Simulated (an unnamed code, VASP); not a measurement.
Two plane-wave programs on Ti3Al

```
CELL_PARAMETERS angstrom
4.52869 0.00000 0.00000
-2.26435 3.92196 0.00000
0.00000 0.00000 4.84109
ATOMIC_POSITIONS crystal
Ti 0.00000 0.00000 0.50000
Ti 0.33333 0.66667 0.00000
Ti 0.66667 0.33333 0.00000
Al 0.00000 0.00000 0.00000
```

Alike in both runs: task relaxation of cell and atoms; functional r2SCAN; k mesh 12 × 12 × 10; occupations gaussian, width 0.1 eV; no spin polarisation.

|  | VASP | unnamed code |
| --- | --- | --- |
| version | VASP 6.6.1 | unnamed code |
| potentials or method | VASP PAW PBE potentials, release 64 (Ti_sv, Al) | scalar-relativistic, plane waves, PAW |
| plane-wave cutoff (eV) | 550 | 500 |
| valence electrons in the cell | 39 | 39 |

The unnamed code gave:

| Item | Value |
| --- | --- |
| gap on the k mesh at the Fermi level, each at its own relaxed structure (eV) | none |
| relaxed volume (Å³/atom) | 21.44 |
| relaxed length of the cell vector where the two differ most in proportion (Å) | 4.525 |

Task: Which values does VASP return?

Result: gap on the k mesh at the Fermi level, each at its own relaxed structure (eV): none; relaxed volume (Å³/atom): 21.47; relaxed length of the cell vector where the two differ most in proportion (Å): 4.528.

VASP's potentials were made for PBE, not for r2SCAN. A gap of «none» marks a metal or a gap that the smearing closes.
